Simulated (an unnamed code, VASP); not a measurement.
BiS: VASP beside the unnamed code

```
CELL_PARAMETERS angstrom
3.72060 0.03772 -0.05547
-1.82763 3.20952 0.03600
-0.06101 0.01049 4.13634
ATOMIC_POSITIONS crystal
Bi 0.00455 0.00365 0.00489
S 0.66212 0.32968 0.49511
```

Change from the starting cell: all atoms moved at random (sigma 0.15 Å), cell strained at random (1 %).

Alike in both runs: task single point; functional r2SCAN; k mesh 10 × 10 × 8; occupations gaussian, width 0.05 eV; no spin polarisation.

|  | VASP | unnamed code |
| --- | --- | --- |
| version | VASP 6.6.1 | unnamed code |
| potentials or method | VASP PAW PBE potentials, release 64 (Bi_d, S) | scalar-relativistic, plane waves, PAW |
| plane-wave cutoff (eV) | 520 | 500 |
| valence electrons in the cell | 21 | 21 |

The unnamed code gave:

```
gap on the k mesh at the Fermi level (eV)                     : none
pressure (GPa)                                                : -1.2
traceless stress, the component that is largest in VASP (GPa) : -0.93
rms of the force components (eV/Å)                            : 0.030
```

Question: Estimate VASP's values.

Answer: gap on the k mesh at the Fermi level (eV): none; pressure (GPa): -1.2; traceless stress, the component that is largest in VASP (GPa): -0.91; rms of the force components (eV/Å): 0.030.

VASP's potentials were made for PBE, not for r2SCAN. Atom by atom the forces differ by 0.001 eV/Å (rms over components). A gap of «none» marks a metal or a gap that the smearing closes. With one functional, cell and mesh, what is left measures potentials, basis and numerics.

Spin-orbit coupling is off throughout.

Time and hardware:

- unnamed code: 13 s of wall time on 2 threads of an Intel Xeon 6975P-C (Granite Rapids), started by `dft run input.yaml --threads 2 --pin off --max-ram 2662MiB --backend cpu --events-out ev --progress --plain --runs-dir out`.

Each run was timed once on a shared host, so it is rough. A run may also have computed things that aren't shown. The unnamed code was a development build. These times show the scale of the cost.
